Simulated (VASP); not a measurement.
Wanted: the native input for a VASP 6.6.1 run.

* Task: relaxation of shape and atoms at fixed volume
* Functional: PBE
* Dispersion: D3(BJ)
* Potentials or basis: VASP PAW PBE potentials, release 64 (Sn_d, O)
* Cutoff: 600 eV
* k mesh: 12 × 12 × 6
* Occupations: gaussian, width 0.02 eV
* Spin: no spin polarisation
* Dipole correction: no
* Further INCAR settings: ALGO = Normal; EDIFF = 1e-06; IBRION = 2; EDIFFG = -0.01; NSW = 50; ISIF = 4

The structure of SnO2 lies in POSCAR:

```
SnO2
1.0
    3.1600236955      0.0000000000      0.0000000000
   -1.5800118478      2.7366607969      0.0000000000
    0.0000000000      0.0000000000      4.1884721690
Sn O
1 2
Direct
    0.0000000000      0.0000000000      0.5000000000
    0.3333333333      0.6666666667      0.7376085625
    0.6666666667      0.3333333333      0.2623914375
```

The input as run:

INCAR

```
SYSTEM = SnO2
  ALGO = Normal
  EDIFF = 1E-6
  EDIFFG = -0.01
  ENCUT = 600
  GGA = PE
  IBRION = 2
  ISIF = 4
  ISMEAR = 0
  IVDW = 12
  LASPH = .True.
  LCHARG = .False.
  LREAL = .False.
  LWAVE = .False.
  NELM = 60
  NSW = 50
  PREC = Accurate
  SIGMA = 0.02
```

KPOINTS

```
k-points
0
Gamma
  12 12 6
  0 0 0
```

Potentials or basis: VASP PAW PBE potentials, release 64 (Sn_d, O).

Command:

```bash
$ cat potpaw_PBE.64/Sn_d/POTCAR potpaw_PBE.64/O/POTCAR > POTCAR
$ mpirun -np 1 vasp_std > vasp.out
```

It gave:

| Quantity | Value |
| --- | --- |
| Energy gained by relaxing | 6.9 meV/atom |
| Ionic steps | 6 |
| Pressure after relaxing | 7.4 GPa |
| Largest force after relaxing | 0.005 eV/Å |
| Band gap on the k mesh | 1.43 eV |
| Dispersion energy per atom | -0.219 eV |

Caveat: spin-orbit coupling is left out, which moves the levels of the heavy elements.

It took 3.4 min on 1 thread of Oxide Virtual Turin-like Processor (shared host), peak memory 0.2 GiB.
